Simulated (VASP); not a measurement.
Runs of VASP 6.6.1 on Hf. The structure is that of space group Fd-3m (No. 227), or close to it. The cells are those of the table. This isn't the form of Hf at room conditions, which is hcp.

```tsv
task	cell	k mesh	cutoff (eV)	gap on the mesh (eV)	pressure (GPa)
single point	a = 4.575 Å, angles 60.0°, 2 atoms	9 × 9 × 9	520	none	-0.1
single point	a = 4.513 Å, angles 60.0°, 2 atoms	10 × 10 × 10	520	none	0.9
single point	a = 4.635 Å, angles 60.0°, 2 atoms	10 × 10 × 10	520	none	(b)
relaxation of cell and atoms	relaxed from a = 4.405 Å, angles 60.0°, 2 atoms	9 × 9 × 9	600	none	0.0
single point	a = 4.449 Å, angles 60.0°, 2 atoms	10 × 10 × 10	520	none	2.1
single point	a = 4.575 Å, angles 60.0°, 2 atoms	10 × 10 × 10	520	none	-0.1
single point	a = 4.384 Å, angles 60.0°, 2 atoms	10 × 10 × 10	520	none	3.5
single point	a = 4.694 Å, angles 60.0°, 2 atoms	10 × 10 × 10	520	none	(a)
```

Alike in all rows: level r2SCAN; potentials or basis VASP PAW PBE potentials, release 64 (Hf_pv); no spin polarisation; smearing fermi-dirac 0.1 eV.

Task: Estimate the missing entries.

Result: (a) -2.0; (b) -1.1.

Caveats: the PAW data sets were made with another functional, which shifts forces and pressure a little; spin-orbit coupling is left out, which moves the levels of the heavy elements; the cell stands under pressure (at least some runs).

A k mesh can miss the band edges, and the runs leave out spin-orbit coupling on Hf.

A gap of «none» marks levels without a gap at the run's occupations.

Wall-clock times with 2 atoms in the input: r2SCAN single point (7 runs), 78 s to 1.7 min each; r2SCAN cell relaxation, 3.9 min. They ran on one MPI rank of Intel Xeon 6975P-C (Granite Rapids). Launch command: `mpirun -np 1 vasp_std > vasp.out`. This isn't a like-for-like benchmark. The hosts were shared with other jobs, which can slow a run.
